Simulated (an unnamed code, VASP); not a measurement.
# Two plane-wave programs on Re

```
Re
1.0
     2.75875    0.00000    0.00000
    -1.37937    2.38914    0.00000
     0.00000    0.00000    8.89332
Re
4
Direct
  0.00000 0.00000 0.00000
  0.33333 0.66667 0.25000
  0.00000 0.00000 0.50000
  0.66667 0.33333 0.75000
```

Alike in both runs: functional PBE; dispersion D3(BJ); k mesh 18 × 18 × 6; occupations gaussian, width 0.1 eV; no spin polarisation.

The unnamed code relaxed the structure, and its values are those at the end. VASP's run is a single point on that final structure, the one shown.

```csv
,VASP,unnamed code
version,VASP 6.6.1,unnamed code
potentials or method,"VASP PAW PBE potentials, release 64 (Re)","scalar-relativistic, plane waves, PAW"
plane-wave cutoff (eV),600,420
valence electrons in the cell,28,60
```

|  | VASP | unnamed code | unnamed code less VASP |
| --- | --- | --- | --- |
| gap on the k mesh at the Fermi level (eV) | none | none | - |
| pressure (GPa) | -0.2 | 0.0 | +0.24 |

A gap of «none» marks a metal or a gap that the smearing closes. VASP's potentials hold 28 valence electrons a cell and the unnamed code's 60, so a difference there can come from the potentials and not from the codes.

Neither program's run includes spin-orbit coupling.

Time and hardware:

|  | unnamed code | VASP |
| --- | --- | --- |
| wall time | 88 s | not given |
| run on | 1 thread | 1 core |
| processor | Arm Neoverse V1 | virtual AMD Turin |
| launch command | `dft run input.yaml --threads 1 --pin off --max-ram 2560MiB --backend cpu --events-out ev --progress --plain --runs-dir out` | `mpirun -np 1 vasp_std > vasp.out` |

Each run was timed once on a shared host, so it is rough. The unnamed code's time covers its whole relaxation, of 5 steps. The unnamed code was a development build. These times show the scale of the cost.
